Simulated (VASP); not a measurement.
# Ga2O3 (R-3c) in VASP: settings compared, part 2 of 2

VASP 6.6.1.

**3. Single point, r2SCAN**

The input, POSCAR:

```
Ga2O3
1.0
    2.5289754500      1.4601046700      4.5413080100
   -2.5289754450      1.4601046700      4.5413080050
    0.0000000000     -2.9202092900      4.5413080200
Ga O
4 6
Direct
    0.8558413500      0.8558413500      0.8558413500
    0.6441586500      0.6441586500      0.6441586500
    0.1441586500      0.1441586500      0.1441586500
    0.3558413500      0.3558413500      0.3558413500
    0.7500000000      0.4469003100      0.0530996900
    0.4469003100      0.0530996900      0.7500000000
    0.0530996900      0.7500000000      0.4469003100
    0.2500000000      0.5530996900      0.9469003100
    0.9469003100      0.2500000000      0.5530996900
    0.5530996900      0.9469003100      0.2500000000
```

The input, INCAR.step1:

```
PREC     = Accurate       # precision mode
ENCUT    = 520            # plane-wave cutoff, eV
ISMEAR   = -1             # smearing method
SIGMA    = 0.01           # smearing width, eV
LREAL    = F              # projectors in reciprocal space
LASPH    = T              # aspherical terms in the spheres
NELM     = 100            # most SCF steps
NBANDS   = 55             # bands
ISYM     = 0            
GGA      = PE             # functional
ALGO     = Normal         # electronic algorithm
EDIFF    = 1E-4           # SCF threshold, eV
LWAVE    = T              # write WAVECAR
LCHARG   = F              # write CHGCAR
```

The input, INCAR.step2:

```
PREC     = Accurate       # precision mode
ENCUT    = 520            # plane-wave cutoff, eV
EDIFF    = 1E-6           # SCF threshold, eV
ISMEAR   = -1             # smearing method
SIGMA    = 0.01           # smearing width, eV
LREAL    = F              # projectors in reciprocal space
LASPH    = T              # aspherical terms in the spheres
NELM     = 100            # most SCF steps
ALGO     = Normal         # electronic algorithm
ISIF     = 2              # what is computed and relaxed
LWAVE    = F              # write WAVECAR
LCHARG   = F              # write CHGCAR
METAGGA  = R2SCAN         # meta-GGA
LMIXTAU  = T            
NBANDS   = 55             # bands
ISYM     = 0            
ISTART   = 1
```

The input, KPOINTS:

```
Automatic mesh
0
Gamma
  1 2 2
  0.25 0.25 0.25
```

Potentials or basis: VASP PAW PBE potentials, release 64 (Ga_d, O).

Run with:

```bash
> cat potpaw_PBE.64/Ga_d/POTCAR potpaw_PBE.64/O/POTCAR > POTCAR
> cp INCAR.step1 INCAR
> mpirun -np 1 vasp_std > vasp.out
> cp INCAR.step2 INCAR
> mpirun -np 1 vasp_std > vasp.out
```

OUTCAR:

```text
PREC = Accurate
   ENCUT = 520
   EDIFF = 1E-6
   ISMEAR = -1
   LREAL = F
   LASPH = T
   NELM = 100
   ISIF = 2
   METAGGA = R2SCAN
   ISYM = 0
   ISTART = 1

 ion  position               nearest neighbor table
   1  0.856  0.856  0.856-  10 1.95   9 1.95   8 1.95   7 2.10   5 2.10   6 2.10   2 2.88
   2  0.644  0.644  0.644-  10 1.95   9 1.95   8 1.95   5 2.10   6 2.10   7 2.10   1 2.88
   3  0.144  0.144  0.144-   6 1.95   7 1.95   5 1.95   9 2.10   8 2.10  10 2.10   4 2.88
   4  0.356  0.356  0.356-   6 1.95   7 1.95   5 1.95   8 2.10  10 2.10   9 2.10   3 2.88
   5  0.750  0.447  0.053-   4 1.95   3 1.95   2 2.10   1 2.10
   6  0.447  0.053  0.750-   3 1.95   4 1.95   2 2.10   1 2.10
   7  0.053  0.750  0.447-   3 1.95   4 1.95   1 2.10   2 2.10
   8  0.250  0.553  0.947-   2 1.95   1 1.95   4 2.10   3 2.10
   9  0.947  0.250  0.553-   1 1.95   2 1.95   3 2.10   4 2.10
  10  0.553  0.947  0.250-   1 1.95   2 1.95   4 2.10   3 2.10

IMPORTANT INFORMATION: All symmetrisations will be switched off!
NOSYMM: (Re-)initialisation of all symmetry stuff for point group C_1.

----------------------------------------------------------------------------------------

                                     Primitive cell

  volume of cell :     100.6146

  direct lattice vectors                    reciprocal lattice vectors
     2.528975450  1.460104670  4.541308010     0.197708523  0.114147069  0.073400291
    -2.528975445  1.460104670  4.541308005    -0.197708523  0.114147069  0.073400291
     0.000000000 -2.920209290  4.541308020    -0.000000000 -0.228294138  0.073400293

  length of vectors
     5.399175948  5.399175941  5.399175940     0.239803703  0.239803704  0.239803704

  position of ions in fractional coordinates (direct lattice)
     0.855841350  0.855841350  0.855841350
     0.644158650  0.644158650  0.644158650
     0.144158650  0.144158650  0.144158650
     0.355841350  0.355841350  0.355841350
     0.750000000  0.446900310  0.053099690
     0.446900310  0.053099690  0.750000000
     0.053099690  0.750000000  0.446900310
     0.250000000  0.553099690  0.946900310
     0.946900310  0.250000000  0.553099690
     0.553099690  0.946900310  0.250000000

  ion indices of the primitive-cell ions
   primitive index   ion index
                 1           1
                 2           2
                 3           3
                 4           4
                 5           5
                 6           6
                 7           7
                 8           8
                 9           9
                10          10

----------------------------------------------------------------------------------------

 KPOINTS: Automatic mesh

Automatic generation of k-mesh.
 Grid dimensions read from file:
 generate k-points for:    1    2    2

 Generating k-lattice:

  Cartesian coordinates                     Fractional coordinates (reciprocal lattice)
     0.197708523  0.114147069  0.073400291     1.000000000  0.000000000  0.000000000
    -0.098854261  0.057073535  0.036700146     0.000000000  0.500000000  0.000000000
    -0.000000000 -0.114147069  0.036700146     0.000000000  0.000000000  0.500000000

[... 33 lines left out ...]
 Following reciprocal coordinates:
            Coordinates               Weight
  0.250000  0.125000  0.125000      1.000000
  0.250000 -0.375000  0.125000      1.000000
  0.250000  0.125000 -0.375000      1.000000
  0.250000 -0.375000 -0.375000      1.000000
   k-points           NKPTS =      4   k-points in BZ     NKDIM =      4   number of bands    NBANDS=     55
   number of dos      NEDOS =    301   number of ions     NIONS =     10
   total plane-waves  NPLWV =  64000
   dimension x,y,z NGX =    40 NGY =   40 NGZ =   40
   dimension x,y,z NGXF=    80 NGYF=   80 NGZF=   80
   ions per type =               4   6
   NGX,Y,Z   is equivalent  to a cutoff of  12.32, 12.32, 12.32 a.u.
   NGXF,Y,Z  is equivalent  to a cutoff of  24.63, 24.63, 24.63 a.u.
 SYSTEM =  unknown system
   PREC   = accura    normal or accurate (medium, high low for compatibility)
   ISTART =      1    job   : 0-new  1-cont  2-samecut
   ICHARG =      0    charge: 1-file 2-atom 10-const
   ISPIN  =      1    spin polarized calculation?
   LNONCOLLINEAR =      F non collinear calculations
   LSORBIT =      F    spin-orbit coupling
   LASPH  =      T    aspherical Exc in radial PAW
   ENCUT  =  520.0 eV  38.22 Ry    6.18 a.u.  10.04 10.04 10.04*2*pi/ulx,y,z
   NELM   =    100;   NELMIN=  2; NELMDL=  0     # of ELM steps
   EDIFF  = 0.1E-05   stopping-criterion for ELM
   LREAL  =      F    real-space projection
   EDIFFG = 0.1E-04   stopping-criterion for IOM
   NSW    =      0    number of steps for IOM
   IBRION =     -1    ionic relax: 0-MD 1-quasi-New 2-CG
   NFREE  =      0    steps in history (QN), initial steepest desc. (CG)
   ISIF   =      2    stress and relaxation
   ISYM   =      0    0-nonsym 1-usesym 2-fastsym
   POTIM  = 0.5000    time-step for ionic-motion
   TEBEG  =    0.0;   TEEND  =   0.0 temperature during run
   PSTRESS=    0.0 pullay stress
   NELECT =      88.0000    total number of electrons
   NUPDOWN=      -1.0000    fix difference up-down
   EMIN   =  10.00;   EMAX   =-10.00  energy-range for DOS
   EFERMI =   0.00;   METHOD = LEGACY
   ISMEAR =    -1;   SIGMA  =   0.01  broadening in eV -4-tet -1-fermi 0-gaus
   EFERMI_NEDOS =   21; number of points for ismear=-14 and -15
   IALGO  =     38    algorithm
   IMIX   =      4    mixing-type and parameters
     AMIX     =   0.40;   BMIX     =  1.00
     AMIX_MAG =   1.60;   BMIX_MAG =  1.00
  volume/ion in A,a.u.               =      10.06        67.90
  Fermi-wavevector in a.u.,A,eV,Ry     =   1.565605  2.958564 33.349486  2.451118
  Thomas-Fermi vector in A             =   2.668056
   LORBIT       =      0    0 simple, 1 ext, 2 COOP (PROOUT), +10 PAW based schemes
   METAGGA = R2SCAN    functional components
   LHFCALC =     F    Hartree Fock is set to
   AEXX    =    0.0000 exact exchange contribution
   IVDW    =     0    specifies the selected vdW correction
   LEPSILON=     F    determine dielectric tensor
   LRPA    =     F    only Hartree local field effects (RPA)
 non-spin polarized calculation
  energy-cutoff  :      520.00
  volume of cell :      100.61
 maximum number of plane-waves:      2718
 NGX is ok and might be reduce to    40

 number of electron      88.0000004 magnetization

 Free energy of the ion-electron system (eV)
  ---------------------------------------------------
  ext. energy  EPLUGINS =         0.00000000
  ---------------------------------------------------
  free energy    TOTEN  =      -102.20934650 eV

  energy without entropy =     -102.20934650  energy(sigma->0) =     -102.20934650

 E-fermi :   3.8437     XC(G=0): -12.8939

 val. band max:        3.5906807158   @ k =   0.2500   0.1250   0.1250
 cond. band min:       7.8127605654   @ k =   0.2500   0.1250   0.1250
 fundamental gap:      4.2220798496
 Fermi energy:         3.8437316141

 k-point     1 :       0.2500    0.1250    0.1250
  band No.  band energies     occupation
      1     -15.7475      2.00000
      2     -14.2591      2.00000
      3     -14.0950      2.00000
      4     -14.0778      2.00000
      5     -14.0724      2.00000
      6     -14.0369      2.00000
[... 221 lines left out ...]
     54      16.2020      0.00000
     55      16.9340      0.00000

------------------------ aborting loop because EDIFF is reached ----------------------------------------

  FORCE on cell =-STRESS in cart. coord.  units (eV):
  Direction    XX          YY          ZZ          XY          YZ          ZX
  --------------------------------------------------------------------------------------
  -------------------------------------------------------------------------------------
  Total       -4.9224556     -4.8671867     -4.5931465     -0.0479272     -0.0466324     -0.0808381
  in kB      -78.3847510    -77.5046535    -73.1408613     -0.7631885     -0.7425702     -1.2872592
  external PRESSURE =     -76.3434219 kB  Pullay stress =       0.0000000 kB

 VOLUME and BASIS-vectors are now :
 -----------------------------------------------------------------------------
  energy-cutoff  :      520.00
  volume of cell :      100.61
      direct lattice vectors                 reciprocal lattice vectors
     2.528975450  1.460104670  4.541308010     0.197708523  0.114147069  0.073400291
    -2.528975445  1.460104670  4.541308005    -0.197708523  0.114147069  0.073400291
     0.000000000 -2.920209290  4.541308020    -0.000000000 -0.228294138  0.073400293

 POSITION                                       TOTAL-FORCE (eV/Angst)
 -----------------------------------------------------------------------------------
      0.00000      0.00000     11.65992        -0.001792      0.001511     -0.088359
      0.00000      0.00000      8.77597        -0.000422      0.002326      0.088347
      0.00000      0.00000      1.96401         0.001780     -0.001540      0.088291
      0.00000      0.00000      4.84796         0.000400     -0.002298     -0.088337
      0.76653      1.59254      5.67664        -0.008173      0.013915     -0.000060
      0.99591     -1.46010      5.67664         0.000532     -0.003176     -0.000679
     -1.76244     -0.13243      5.67664         0.002723     -0.002188      0.000541
     -0.76653     -1.59254      7.94729         0.008214     -0.014208      0.000103
      1.76244      0.13243      7.94729        -0.002496      0.002365     -0.000527
     -0.99591      1.46010      7.94729        -0.000766      0.003293      0.000679
 -----------------------------------------------------------------------------------
    total drift:                                0.000033      0.000001      0.000016

  FREE ENERGIE OF THE ION-ELECTRON SYSTEM (eV)
  ---------------------------------------------------
  free  energy   TOTEN  =      -102.2093465043 eV

  energy  without entropy=     -102.2093465043  energy(sigma->0) =     -102.20934650
```

It took 2.6 min on 1 thread of Intel Xeon 6975P-C (Granite Rapids), shared host; peak memory 0.24 GiB.

What came out:

- Free energy: -102.2093 eV
- Pressure: -7.6 GPa
- Largest force: 0.088 eV/Å
- Band gap on the k mesh: 4.22 eV

Forces in eV/Å, atoms in the order of the input:
```
Ga  -0.002  0.002 -0.088
Ga   0.000  0.002  0.088
Ga   0.002 -0.002  0.088
Ga   0.000 -0.002 -0.088
O   -0.008  0.014  0.000
O    0.001 -0.003 -0.001
O    0.003 -0.002  0.001
O    0.008 -0.014  0.000
O   -0.002  0.002 -0.001
O   -0.001  0.003  0.001
```

Stress tensor (GPa, compression positive):
```
-7.84 -0.08 -0.13
-0.08 -7.75 -0.07
-0.13 -0.07 -7.31
```

Caveat: the k points lie up to 0.58 Å⁻¹ apart; the PAW data sets were made with another functional, which shifts forces and pressure a little; a shifted mesh leaves out Γ, where band edges can lie.

**4. Single point, PBE**

The input, INCAR:

```
  ALGO = Normal
  EDIFF = 1E-6
  ENCUT = 520
  GGA = PE
  ISIF = 2
  ISMEAR = 0
  LASPH = True
  LCHARG = True
  LELF = True
  LREAL = Auto
  LVHAR = True
  LWAVE = False
  NBANDS = 202
  NELM = 100
  PREC = Accurate
  SIGMA = 0.01
```

The input, KPOINTS:

```
Automatic mesh
0
Gamma
  1 1 1
  0.25 0.25 0.25
```

The input, POSCAR:

```
Ga2O3
1.0
    2.5289754494      1.4601046711      4.5413080100
   -5.0579508872      2.9202093399      9.0826160099
   -0.0000000013     -5.8404185825      9.0826160401
Ga O
16 24
Direct
    0.8558413500      0.4279206750      0.4279206750
    0.6441586500      0.3220793250      0.3220793250
    0.1441586500      0.0720793250      0.0720793250
    0.3558413500      0.1779206750      0.1779206750
    0.8558413500      0.4279206750      0.9279206750
    0.6441586500      0.3220793250      0.8220793250
    0.1441586500      0.0720793250      0.5720793250
    0.3558413500      0.1779206750      0.6779206750
    0.8558413500      0.9279206750      0.4279206750
    0.6441586500      0.8220793250      0.3220793250
    0.1441586500      0.5720793250      0.0720793250
    0.3558413500      0.6779206750      0.1779206750
    0.8558413500      0.9279206750      0.9279206750
    0.6441586500      0.8220793250      0.8220793250
    0.1441586500      0.5720793250      0.5720793250
    0.3558413500      0.6779206750      0.6779206750
    0.7500000000      0.2234501550      0.0265498450
    0.4469003100      0.0265498450      0.3750000000
    0.0530996900      0.3750000000      0.2234501550
    0.2500000000      0.2765498450      0.4734501550
    0.9469003100      0.1250000000      0.2765498450
    0.5530996900      0.4734501550      0.1250000000
    0.7500000000      0.2234501550      0.5265498450
    0.4469003100      0.0265498450      0.8750000000
    0.0530996900      0.3750000000      0.7234501550
    0.2500000000      0.2765498450      0.9734501550
    0.9469003100      0.1250000000      0.7765498450
    0.5530996900      0.4734501550      0.6250000000
    0.7500000000      0.7234501550      0.0265498450
    0.4469003100      0.5265498450      0.3750000000
    0.0530996900      0.8750000000      0.2234501550
    0.2500000000      0.7765498450      0.4734501550
    0.9469003100      0.6250000000      0.2765498450
    0.5530996900      0.9734501550      0.1250000000
    0.7500000000      0.7234501550      0.5265498450
    0.4469003100      0.5265498450      0.8750000000
    0.0530996900      0.8750000000      0.7234501550
    0.2500000000      0.7765498450      0.9734501550
    0.9469003100      0.6250000000      0.7765498450
    0.5530996900      0.9734501550      0.6250000000
```

Run with:

```bash
> cat potpaw_PBE.64/Ga_d/POTCAR potpaw_PBE.64/O/POTCAR > POTCAR
> mpirun -np 1 vasp_std > vasp.out
```

Run time: 5.8 min. Hardware: 1 thread of Intel Xeon 6975P-C (Granite Rapids), shared host; peak memory 0.55 GiB.

The run converged. Its results:

```yaml
Free_energy: -237.4086 eV
Pressure: 0.9 GPa
Largest_force: 0.016 eV/Å
Band_gap_on_the_k_mesh: 3.58 eV
```

Forces in eV/Å, atoms in the order of the input:
```
Ga  -0.001  0.002  0.008
Ga  -0.001  0.002 -0.008
Ga   0.001 -0.002 -0.008
Ga   0.001 -0.002  0.008
Ga  -0.001  0.002  0.008
Ga  -0.001  0.002 -0.008
Ga   0.001 -0.002 -0.008
Ga   0.001 -0.002  0.008
Ga  -0.001  0.002  0.008
Ga  -0.001  0.002 -0.008
Ga   0.001 -0.002 -0.008
Ga   0.001 -0.002  0.008
Ga  -0.001  0.002  0.008
Ga  -0.001  0.002 -0.008
Ga   0.001 -0.002 -0.008
Ga   0.001 -0.002  0.008
O   -0.008  0.014  0.000
O   -0.002 -0.004 -0.003
O    0.004  0.000  0.003
O    0.008 -0.014  0.000
O   -0.004  0.000 -0.003
O    0.002  0.004  0.003
O   -0.008  0.014  0.000
O   -0.002 -0.004 -0.003
O    0.004  0.000  0.003
O    0.008 -0.014  0.000
O   -0.004  0.000 -0.003
O    0.002  0.004  0.003
O   -0.008  0.014  0.000
O   -0.002 -0.004 -0.003
O    0.004  0.000  0.003
O    0.008 -0.014  0.000
O   -0.004  0.000 -0.003
O    0.002  0.004  0.003
O   -0.008  0.014  0.000
O   -0.002 -0.004 -0.003
O    0.004  0.000  0.003
O    0.008 -0.014  0.000
O   -0.004  0.000 -0.003
O    0.002  0.004  0.003
```

Stress tensor (GPa, compression positive):
```
 0.98 -0.10 -0.14
-0.10  1.09 -0.08
-0.14 -0.08  0.75
```

Levels at points of the mesh, in eV from the valence-band top:
```tsv
k point	band 174	band 175	band 176	band 177	band 178	band 179
(0.25, 0.25, 0.25)	-0.19	-0.15	0.00	3.58	6.13	6.13
```

Caveat: the k points lie up to 1.17 Å⁻¹ apart; a shifted mesh leaves out Γ, where band edges can lie. A k mesh can miss the band edges.

**5. Overview**

```tsv
level	cell	k mesh	smearing	gap on the mesh (eV)	pressure (GPa)	largest force (eV/Å)
PBE	a = 5.399 Å, angles 55.9°, 10 atoms, atomic positions A	1 × 2 × 2, shifted	gaussian 0.01 eV	3.58	0.9	0.01
r2SCAN	a = 5.399 Å, angles 55.9°, 10 atoms, atomic positions A	1 × 2 × 2, shifted	fermi-dirac 0.01 eV	4.22	-7.6	0.09
PBE	a = 5.399, b = 10.798, c = 10.798 Å, angles 55.9°, 40 atoms, atomic positions B	1 × 1 × 1, shifted	gaussian 0.01 eV	3.58	0.9	0.02
```

Alike in all rows: task single point; potentials or basis VASP PAW PBE potentials, release 64 (Ga_d, O); no spin polarisation; cutoff (eV) 520.

Caveats: all runs use coarse meshes; a shifted mesh leaves out Γ, where band edges can lie; the PAW data sets were made with another functional, which shifts forces and pressure a little (at least some runs).

Total energies depend on the potentials used, so only differences within one code and one set of settings carry meaning.
